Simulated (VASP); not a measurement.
A run of VASP 6.6.1 is set up as follows.

The input POSCAR:

```
CdSe
1.0
    4.0193504367      0.0000000000      0.0000000000
   -2.0096752184      3.4808595849      0.0000000000
    0.0000000000      0.0000000000      6.6587297966
Cd Se
2 2
Direct
    0.0000000000      0.0000000000      0.0000000000
    0.0000000000      0.0000000000      0.5000000000
    0.3333333333      0.6666666667      0.2500000000
    0.6666666667      0.3333333333      0.7500000000
```

INCAR.step1

```
  PREC = Accurate
  ENCUT = 520
  EDIFF = 1E-5
  ISMEAR = -1
  SIGMA = 0.02
  LREAL = False
  LASPH = True
  NELM = 80
  ALGO = Normal
  ISIF = 2
  LWAVE = True
  LCHARG = False
  GGA = PE
  NBANDS = 26
  KPAR = 2
```

File INCAR.step2:

```
  PREC = Accurate
  ENCUT = 520
  EDIFF = 1E-6
  ISMEAR = -1
  SIGMA = 0.02
  LREAL = False
  LASPH = True
  NELM = 80
  ALGO = Normal
  ISIF = 2
  LWAVE = False
  LCHARG = False
  GGA = PE
  LHFCALC = True
  HFSCREEN = 0.2079
  PRECFOCK = Normal
  ISTART = 1
  NBANDS = 26
  KPAR = 2
```

Contents of KPOINTS:

```
Automatic mesh
0
Gamma
  6 6 2
```

Potentials or basis: VASP PAW PBE potentials, release 64 (Cd, Se).

Command:

```sh
$ cat potpaw_PBE.64/Cd/POTCAR potpaw_PBE.64/Se/POTCAR > POTCAR
$ cp INCAR.step1 INCAR
$ mpirun -np 2 vasp_std > vasp.out
$ cp INCAR.step2 INCAR
$ mpirun -np 2 vasp_std > vasp.out
```

(1) Estimate the pressure.

(2) Estimate the band gap on the k mesh.

## Answers

(1) 0.2 GPa.

(2) 0.79 eV (least direct gap 0.84 eV).

Caveat: the k points lie up to 0.47 Å⁻¹ apart; the PAW data sets were made with another functional, which shifts forces and pressure a little.

Time and hardware: the HSE06 single point behind this (4 atoms in its input) needed 61 min of wall time on 2 MPI ranks of Intel Xeon Platinum 8259CL (Skylake/Cascade Lake). The host was shared with other jobs, which can slow a run.
